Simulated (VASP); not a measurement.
# TlNC (Tl(NC)) in VASP: further runs

Runs on TlNC (Tl(NC)). Level: PBE. Tasks: single point.

Program: VASP 6.6.1. These are calculated values, not measurements. Logs are shortened: lines on timing, memory, paths and dates and some standing lists are left out, and cuts for length are marked.

## Step 1: The cell of the first run

The cell holds a molecule in a box, 3 atoms: a = 9.000 Å, b = 9.000 Å, c = 12.500 Å, α = 90.00°, β = 90.00°, γ = 90.00°.

## Step 2: Single point, PBE

Input file INCAR:

```
SYSTEM = TlCN
  ALGO = Normal
  EDIFF = 1E-7
  ENCUT = 520
  GGA = PE
  ISIF = 2
  ISMEAR = 0
  LASPH = .True.
  LCHARG = .True.
  LELF = .True.
  LREAL = .False.
  LVHAR = .True.
  LWAVE = .False.
  NBANDS = 18
  NELM = 80
  PREC = Accurate
  SIGMA = 0.01
```

Input file KPOINTS:

```
k-points
0
Gamma
  1 1 1
  0 0 0
```

Input file POSCAR:

```
TlCN
1.0
    9.0000000000      0.0000000000      0.0000000000
    0.0000000000      9.0000000000      0.0000000000
    0.0000000000      0.0000000000     12.5000000000
Tl N C
1 1 1
Direct
    0.5000000000      0.5000000000      0.3600000000
    0.5000000000      0.5000000000      0.5442240000
    0.5000000000      0.5000000000      0.6398048000
```

Potentials or basis: VASP PAW PBE potentials, release 64 (Tl_d, N, C).

Launch:

```sh
> cat potpaw_PBE.64/Tl_d/POTCAR potpaw_PBE.64/N/POTCAR potpaw_PBE.64/C/POTCAR > POTCAR
> mpirun -np 1 vasp_gam > vasp.out
```

OUTCAR:

```text
SYSTEM = TlCN
   EDIFF = 1E-7
   ENCUT = 520
   GGA = PE
   ISIF = 2
   ISMEAR = 0
   LASPH = .True.
   LREAL = .False.
   NELM = 80
   PREC = Accurate

 ion  position               nearest neighbor table
   1  0.500  0.500  0.360-   2 2.30
   2  0.500  0.500  0.544-   3 1.19   1 2.30
   3  0.500  0.500  0.640-   2 1.19

  LATTYP: Found a simple tetragonal cell.
 ALAT       =     9.0000000000
 C/A-ratio  =     1.3888888889

  Lattice vectors:

 A1 = (   9.0000000000,   0.0000000000,   0.0000000000)
 A2 = (   0.0000000000,   9.0000000000,   0.0000000000)
 A3 = (   0.0000000000,   0.0000000000,  12.5000000000)

Analysis of symmetry for initial positions (statically):
=====================================================================
 Subroutine PRICEL returns:
 Original cell was already a primitive cell.

 Routine SETGRP: Setting up the symmetry group for a
 simple tetragonal supercell.

 Subroutine GETGRP returns: Found  8 space group operations
 (whereof  8 operations were pure point group operations)
 out of a pool of 16 trial point group operations.

The static configuration has the point symmetry C_4v.

Analysis of symmetry for dynamics (positions and initial velocities):
=====================================================================
 Subroutine PRICEL returns:
 Original cell was already a primitive cell.

 Routine SETGRP: Setting up the symmetry group for a
 simple tetragonal supercell.

 Subroutine GETGRP returns: Found  8 space group operations
 (whereof  8 operations were pure point group operations)
 out of a pool of 16 trial point group operations.

The dynamic configuration has the point symmetry C_4v.

 Subroutine INISYM returns: Found  8 space group operations
 (whereof  8 operations are pure point group operations),
 and found     1 'primitive' translations

----------------------------------------------------------------------------------------

                                     Primitive cell

  volume of cell :    1012.5000

  direct lattice vectors                    reciprocal lattice vectors
     9.000000000  0.000000000  0.000000000     0.111111111  0.000000000  0.000000000
     0.000000000  9.000000000  0.000000000     0.000000000  0.111111111  0.000000000
     0.000000000  0.000000000 12.500000000     0.000000000  0.000000000  0.080000000

  length of vectors
     9.000000000  9.000000000 12.500000000     0.111111111  0.111111111  0.080000000

  position of ions in fractional coordinates (direct lattice)
     0.500000000  0.500000000  0.360000000
     0.500000000  0.500000000  0.544224000
     0.500000000  0.500000000  0.639804800

  ion indices of the primitive-cell ions
   primitive index   ion index
                 1           1
                 2           2
                 3           3

----------------------------------------------------------------------------------------

 KPOINTS: k-points

Automatic generation of k-mesh.
 Grid dimensions read from file:
 generate k-points for:    1    1    1

 Generating k-lattice:

  Cartesian coordinates                     Fractional coordinates (reciprocal lattice)
     0.111111111  0.000000000  0.000000000     1.000000000  0.000000000  0.000000000
     0.000000000  0.111111111  0.000000000     0.000000000  1.000000000  0.000000000
     0.000000000  0.000000000  0.080000000     0.000000000  0.000000000  1.000000000

  Length of vectors
     0.111111111  0.111111111  0.080000000

  Shift w.r.t. Gamma in fractional coordinates (k-lattice)
     0.000000000  0.000000000  0.000000000

 Subroutine IBZKPT returns following result:
 ===========================================

 Found      1 irreducible k-points:

 Following reciprocal coordinates:
            Coordinates               Weight
  0.000000  0.000000  0.000000      1.000000
   k-points           NKPTS =      1   k-points in BZ     NKDIM =      1   number of bands    NBANDS=     18
   number of dos      NEDOS =    301   number of ions     NIONS =      3
   total plane-waves  NPLWV = 470400
   dimension x,y,z NGX =    70 NGY =   70 NGZ =   96
   dimension x,y,z NGXF=   140 NGYF=  140 NGZF=  192
   ions per type =               1   1   1
   NGX,Y,Z   is equivalent  to a cutoff of  12.93, 12.93, 12.77 a.u.
   NGXF,Y,Z  is equivalent  to a cutoff of  25.86, 25.86, 25.54 a.u.
 SYSTEM =  TlCN
   PREC   = accura    normal or accurate (medium, high low for compatibility)
   ISTART =      0    job   : 0-new  1-cont  2-samecut
   ICHARG =      2    charge: 1-file 2-atom 10-const
   ISPIN  =      1    spin polarized calculation?
   LNONCOLLINEAR =      F non collinear calculations
   LSORBIT =      F    spin-orbit coupling
   LASPH  =      T    aspherical Exc in radial PAW
   ENCUT  =  520.0 eV  38.22 Ry    6.18 a.u.  16.73 16.73 23.24*2*pi/ulx,y,z
   NELM   =     80;   NELMIN=  2; NELMDL= -5     # of ELM steps
   EDIFF  = 0.1E-06   stopping-criterion for ELM
   LREAL  =      F    real-space projection
   EDIFFG = 0.1E-05   stopping-criterion for IOM
   NSW    =      0    number of steps for IOM
   IBRION =     -1    ionic relax: 0-MD 1-quasi-New 2-CG
   NFREE  =      0    steps in history (QN), initial steepest desc. (CG)
   ISIF   =      2    stress and relaxation
   ISYM   =      2    0-nonsym 1-usesym 2-fastsym
   POTIM  = 0.5000    time-step for ionic-motion
   TEBEG  =    0.0;   TEEND  =   0.0 temperature during run
   PSTRESS=    0.0 pullay stress
   NELECT =      22.0000    total number of electrons
   NUPDOWN=      -1.0000    fix difference up-down
   EMIN   =  10.00;   EMAX   =-10.00  energy-range for DOS
   EFERMI =   0.00;   METHOD = LEGACY
   ISMEAR =     0;   SIGMA  =   0.01  broadening in eV -4-tet -1-fermi 0-gaus
   EFERMI_NEDOS =   21; number of points for ismear=-14 and -15
   IALGO  =     38    algorithm
   IMIX   =      4    mixing-type and parameters
     AMIX     =   0.40;   BMIX     =  1.00
     AMIX_MAG =   1.60;   BMIX_MAG =  1.00
  volume/ion in A,a.u.               =     337.50      2277.56
  Fermi-wavevector in a.u.,A,eV,Ry     =   0.456826  0.863276  2.839398  0.208690
  Thomas-Fermi vector in A             =   1.441217
   LORBIT       =      0    0 simple, 1 ext, 2 COOP (PROOUT), +10 PAW based schemes
   GGA     = PE    functional components
   LHFCALC =     F    Hartree Fock is set to
   AEXX    =    0.0000 exact exchange contribution
   IVDW    =     0    specifies the selected vdW correction
   LEPSILON=     F    determine dielectric tensor
   LRPA    =     F    only Hartree local field effects (RPA)
 non-spin polarized calculation
 Gauss-broadening in eV      SIGMA  =   0.01
  energy-cutoff  :      520.00
  volume of cell :     1012.50
 maximum number of plane-waves:     13650
 NGX is ok and might be reduce to    70
   NGX = 33   NGY = 33   NGZ = 47

 number of electron      21.9999997 magnetization

 Free energy of the ion-electron system (eV)
  ---------------------------------------------------
  ext. energy  EPLUGINS =         0.00000000
  ---------------------------------------------------
  free energy    TOTEN  =       -17.42324081 eV

  energy without entropy =      -17.42324081  energy(sigma->0) =      -17.42324081

 E-fermi :  -5.3472     XC(G=0):  -1.2772

 val. band max:       -5.3949962586   @ k =   0.0000   0.0000   0.0000
 cond. band min:      -2.4374165199   @ k =   0.0000   0.0000   0.0000
 fundamental gap:      2.9575797387
 Fermi energy:        -5.3471954049

 k-point     1 :       0.0000    0.0000    0.0000
  band No.  band energies     occupation
      1     -20.7669      2.00000
      2     -16.0988      2.00000
      3     -16.0987      2.00000
      4     -15.9699      2.00000
      5     -15.8835      2.00000
      6     -15.8835      2.00000
[... 10 lines left out ...]
     17       1.0342      0.00000
     18       1.0380      0.00000

------------------------ aborting loop because EDIFF is reached ----------------------------------------

  FORCE on cell =-STRESS in cart. coord.  units (eV):
  Direction    XX          YY          ZZ          XY          YZ          ZX
  --------------------------------------------------------------------------------------
  -------------------------------------------------------------------------------------
  Total        0.0437181      0.0437181     -1.1479879      0.0000000      0.0000000      0.0000000
  in kB        0.0691794      0.0691794     -1.8165731      0.0000000      0.0000000      0.0000000
  external PRESSURE =      -0.5594048 kB  Pullay stress =       0.0000000 kB

 VOLUME and BASIS-vectors are now :
 -----------------------------------------------------------------------------
  energy-cutoff  :      520.00
  volume of cell :     1012.50
      direct lattice vectors                 reciprocal lattice vectors
     9.000000000  0.000000000  0.000000000     0.111111111  0.000000000  0.000000000
     0.000000000  9.000000000  0.000000000     0.000000000  0.111111111  0.000000000
     0.000000000  0.000000000 12.500000000     0.000000000  0.000000000  0.080000000

 POSITION                                       TOTAL-FORCE (eV/Angst)
 -----------------------------------------------------------------------------------
      4.50000      4.50000      4.50000         0.000000     -0.000000      0.052241
      4.50000      4.50000      6.80280         0.000000      0.000000      0.605650
      4.50000      4.50000      7.99756         0.000000     -0.000000     -0.657891
 -----------------------------------------------------------------------------------
    total drift:                                0.000000      0.000000     -0.000537

  FREE ENERGIE OF THE ION-ELECTRON SYSTEM (eV)
  ---------------------------------------------------
  free  energy   TOTEN  =       -17.4232408054 eV

  energy  without entropy=      -17.4232408054  energy(sigma->0) =      -17.42324081
```

Wall time 2.2 min (1 thread of AMD EPYC 7R13, shared host); peak memory 0.84 GiB.

What came out:

* Free energy: -17.4232 eV
* Largest force: 0.658 eV/Å
* Gap between the frontier levels: 2.96 eV

Forces in eV/Å, atoms in the order of the input:
```
Tl   0.000  0.000  0.052
N    0.000  0.000  0.606
C    0.000  0.000 -0.658
```

Caveat: spin-orbit coupling is left out, which moves the levels of the heavy elements.

## Step 3: Single point, PBE, non-collinear spin, zero start, spin-orbit coupling

Input file INCAR:

```
ALGO     = Normal         # electronic algorithm
EDIFF    = 1E-6           # SCF threshold, eV
ENCUT    = 520            # plane-wave cutoff, eV
GGA      = PE             # functional
GGA_COMPAT= F            
ISIF     = 2              # what is computed and relaxed
ISMEAR   = 0              # smearing method
LASPH    = T              # aspherical terms in the spheres
LCHARG   = F              # write CHGCAR
LORBIT   = 11             # projections on sites
LORBMOM  = T            
LREAL    = F              # projectors in reciprocal space
LSORBIT  = T              # spin-orbit coupling
LWAVE    = F              # write WAVECAR
MAGMOM   = 0 0 0 0 0 0 0 0 0 # initial moments
NBANDS   = 35             # bands
NELM     = 150            # most SCF steps
PREC     = Accurate       # precision mode
SIGMA    = 0.01           # smearing width, eV
```

Input file KPOINTS:

```
k-points
0
Gamma
  1 1 1
```

POSCAR is that of step 2.

Potentials or basis: VASP PAW PBE potentials, release 64 (Tl_d, N, C).

Launch:

```sh
> cat potpaw_PBE.64/Tl_d/POTCAR potpaw_PBE.64/N/POTCAR potpaw_PBE.64/C/POTCAR > POTCAR
> mpirun -np 1 vasp_ncl > vasp.out
```

Wall time 11 min (1 thread of AMD EPYC 7R13, shared host); peak memory 2.5 GiB.

Results (log left out):

```yaml
Free_energy: -17.6312 eV
Largest_force: 0.647 eV/Å
Net_moment: 0.00 μB per cell
Valence_electrons_inside_the_program's_atomic_spheres: Tl 11.13; N 3.88; C 2.46
```

Forces on the atoms (eV/Å):
```
Tl   0.000  0.000  0.130
N    0.000  0.000  0.517
C    0.000  0.000 -0.647
```

Moments on the atoms (μB; x, y, z):
```
Tl  0.00 0.00 0.00
N   0.00 0.00 0.00
C   0.00 0.00 0.00
```
